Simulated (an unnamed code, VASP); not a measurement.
**Hf19Cl4O36: VASP beside the unnamed code**

```
Hf O Cl
1.0
    10.77631    0.00000    0.00000
     5.38815    9.33256    0.00000
     0.00000    0.00000   19.89941
Hf O Cl
19 36 4
Direct
  0.88889 0.22222 0.16248
  0.22222 0.22222 0.16248
  0.55556 0.22222 0.16248
  0.88889 0.55556 0.16248
  0.22222 0.55556 0.16248
  0.55556 0.55556 0.16248
  0.88889 0.88889 0.16248
  0.22222 0.88889 0.16248
  0.55556 0.88889 0.16248
  0.99938 0.99965 0.30474
  0.33432 0.99961 0.30474
  0.66683 0.99969 0.30533
  0.99953 0.33424 0.30471
  0.32926 0.32916 0.30433
  0.67481 0.32921 0.30434
  0.99970 0.66678 0.30534
  0.32898 0.67539 0.30430
  0.66687 0.66676 0.30533
  0.44530 0.44296 0.46958
  0.10873 0.44232 0.34138
  0.44534 0.44296 0.36066
  0.78228 0.44233 0.34137
  0.10873 0.78232 0.34146
  0.44231 0.78227 0.34151
  0.77783 0.77769 0.34472
  0.11112 0.11109 0.34260
  0.44231 0.10876 0.34146
  0.78224 0.10877 0.34147
  0.00000 0.00000 0.19933
  0.33333 0.00000 0.19933
  0.66667 0.00000 0.19933
  0.00000 0.33333 0.19933
  0.33333 0.33333 0.19933
  0.66667 0.33333 0.19933
  0.00000 0.66667 0.19933
  0.33333 0.66667 0.19933
  0.66667 0.66667 0.19933
  0.88828 0.22249 0.26696
  0.22256 0.22248 0.26696
  0.55174 0.22982 0.26957
  0.88744 0.55847 0.26720
  0.23025 0.55162 0.26973
  0.55147 0.55167 0.26971
  0.88744 0.88745 0.26723
  0.22255 0.88827 0.26697
  0.55843 0.88744 0.26723
  0.77778 0.77778 0.12563
  0.11111 0.77778 0.12563
  0.44444 0.77778 0.12563
  0.77778 0.11111 0.12563
  0.11111 0.11111 0.12563
  0.44444 0.11111 0.12563
  0.77778 0.44444 0.12563
  0.11111 0.44444 0.12563
  0.44444 0.44444 0.12563
  0.19154 0.57034 0.46528
  0.57193 0.18915 0.46570
  0.57227 0.56975 0.46542
  0.44489 0.44330 0.58892
```

Alike in both runs: task single point; functional PBEsol; k mesh 1 × 1 × 1; occupations gaussian, width 0.03 eV; no spin polarisation.

|  | VASP | unnamed code |
| --- | --- | --- |
| version | VASP 6.6.1 | unnamed code |
| potentials or method | VASP PAW PBE potentials, release 64 (Hf_pv, O, Cl) | scalar-relativistic, plane waves, PAW |
| plane-wave cutoff (eV) | 520 | 420 |
| valence electrons in the cell | 434 | 738 |

|  | VASP | unnamed code | unnamed code less VASP |
| --- | --- | --- | --- |
| rms of the force components (eV/Å) | 0.216 | 0.174 | -0.0413 |

VASP's potentials were made for PBE, not for PBEsol. With one functional, cell and mesh, what is left measures potentials, basis and numerics. VASP's potentials hold 434 valence electrons a cell and the unnamed code's 738, so a difference there can come from the potentials and not from the codes.

Neither program's run includes spin-orbit coupling.

Time and hardware:

- unnamed code: 6.6 s of wall time on 1 NVIDIA H100 GPU, with 5 threads of an AMD EPYC 7R13 (Zen 3).

Each time is that of a single run on a host shared with other jobs, which can slow it. A time includes anything else that the run computed. The unnamed code was a development build.
